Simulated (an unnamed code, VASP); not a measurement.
## Be in VASP and in the unnamed code

The input INCAR:

```
SYSTEM = Be
PREC = Accurate ; ENCUT = 600
EDIFF = 1E-6 ; ISMEAR = 0
SIGMA = 0.1 ; LREAL = .FALSE.
LASPH = .TRUE. ; NELM = 80
ALGO = Fast ; ISIF = 3
LWAVE = .FALSE. ; LCHARG = .FALSE.
GGA = PE ; IBRION = 2
NSW = 100 ; EDIFFG = -0.01
```

KPOINTS

```
Automatic mesh
0
G
  12 12 12
  0 0 0
```

POSCAR

```
Be
1.0
    2.9995170000      1.7317719000      2.1031720000
   -2.9995170000      1.7317719000      2.1031720000
    0.0000000000     -3.4635439000      2.1031720000
Be
8
Direct
    0.8074740000      0.1925260000      0.5000000000
    0.6956660000      0.3043340000      0.0000000000
    0.2540050000      0.2540050000      0.2540050000
    0.1925260000      0.5000000000      0.8074740000
    0.5000000000      0.8074740000      0.1925260000
    0.7459950000      0.7459950000      0.7459950000
    0.0000000000      0.6956660000      0.3043340000
    0.3043340000      0.0000000000      0.6956660000
```

Input for the unnamed code:

```yaml
crystal:
  lattice:
    - [2.999517, 1.7317719, 2.103172]
    - [-2.999517, 1.7317719, 2.103172]
    - [0.0, -3.4635439, 2.103172]
  atoms:
    - { symbol: Be, position: [0.807474, 0.192526, 0.5] }
    - { symbol: Be, position: [0.695666, 0.304334, 0.0] }
    - { symbol: Be, position: [0.254005, 0.254005, 0.254005] }
    - { symbol: Be, position: [0.192526, 0.5, 0.807474] }
    - { symbol: Be, position: [0.5, 0.807474, 0.192526] }
    - { symbol: Be, position: [0.745995, 0.745995, 0.745995] }
    - { symbol: Be, position: [0.0, 0.695666, 0.304334] }
    - { symbol: Be, position: [0.304334, 0.0, 0.695666] }
basis:
  ecutwfc: 420
kpoints:
  mp_grid: { grid: [12, 12, 12] }
hamiltonian:
  xc: pbe
scf:
  occupations: { method: gaussian, width: 0.1 }
output:
  forces: true
  stress: true
  eigenvalues: true
  write_density: true
  write_potential: true
  elf: true
  volumetric_format: npy
relax:
  adjacent_minimum: "off"
  f_tol: 0.01
  max_steps: 80
  cell: { stress_tol: 0.05 }
```

Alike in both runs: task relaxation of cell and atoms; functional PBE; k mesh 12 × 12 × 12; occupations gaussian, width 0.1 eV; no spin polarisation.

```csv
,VASP,unnamed code
version,VASP 6.6.1,unnamed code
potentials or method,"VASP PAW PBE potentials, release 64 (Be)","scalar-relativistic, plane waves, PAW"
plane-wave cutoff (eV),600,420
valence electrons in the cell,16,16
```

VASP gave:

```
gap on the k mesh at the Fermi level, each at its own relaxed structure (eV)  : none
relaxed volume (Å³/atom)                                                      : 8.20
relaxed length of the cell vector where the two differ most in proportion (Å) : 4.054
```

Q: Which values does the unnamed code return?

A: gap on the k mesh at the Fermi level, each at its own relaxed structure (eV): none; relaxed volume (Å³/atom): 8.19; relaxed length of the cell vector where the two differ most in proportion (Å): 4.052.

A gap of «none» marks a metal or a gap that the smearing closes.

Time and hardware:

- unnamed code: 14 s of wall time on 4 threads of an Arm Neoverse V2, started by `dft run input.yaml --threads 4 --pin off --max-ram 8192MiB --backend cpu --events-out ev --progress --plain --runs-dir out`.

Each run was timed once on a host shared with other jobs, which can slow it. The unnamed code's time covers its whole relaxation, of 3 steps. The unnamed code was a development build.
